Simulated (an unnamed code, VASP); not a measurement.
## One calculation of Si2Ge3, two programs

```
Si Ge
1.0
     3.01246    0.00000    0.00000
    -1.50623    2.60887    0.00000
     0.00000    0.00000   22.26265
Si Ge
4 6
Direct
  0.33333 0.66667 0.50000
  0.66667 0.33333 0.00000
  0.66667 0.33333 0.41518
  0.66667 0.33333 0.58482
  0.33333 0.66667 0.90077
  0.33333 0.66667 0.09923
  0.33333 0.66667 0.31966
  0.33333 0.66667 0.68034
  0.66667 0.33333 0.21122
  0.66667 0.33333 0.78878
```

Alike in both runs: functional PBE; k mesh 6 × 6 × 1; occupations gaussian, width 0.1 eV; no spin polarisation.

The unnamed code relaxed the structure, and its values are those at the end. VASP's run is a single point on that final structure, the one shown.

```csv
,VASP,unnamed code
version,VASP 6.6.1,unnamed code
potentials or method,"VASP PAW PBE potentials, release 64 (Si, Ge_d)","scalar-relativistic, plane waves, PAW"
plane-wave cutoff (eV),520,420
valence electrons in the cell,100,100
```

|  | VASP | unnamed code | unnamed code less VASP |
| --- | --- | --- | --- |
| gap on the k mesh at the Fermi level (eV) | none | none | - |
| pressure (GPa) | 0.2 | 0.2 | +0.02 |
| rms of the force components (eV/Å) | 0.007 | 0.008 | +0.0011 |

A gap of «none» marks a metal or a gap that the smearing closes.

The k mesh is coarse, so the values compare programs but aren't converged.

Time and hardware:

- unnamed code: 59 s of wall time on 1 thread of an Intel Xeon at 2.7 GHz, started by `dft run input.yaml --threads 1 --pin off --max-ram 2560MiB --backend cpu --events-out ev --progress --plain --runs-dir out`.

Each time is that of a single run on a shared host, so it is rough. The unnamed code's time covers its whole relaxation, of 7 steps. The unnamed code was a development build. These times show the scale of the cost.
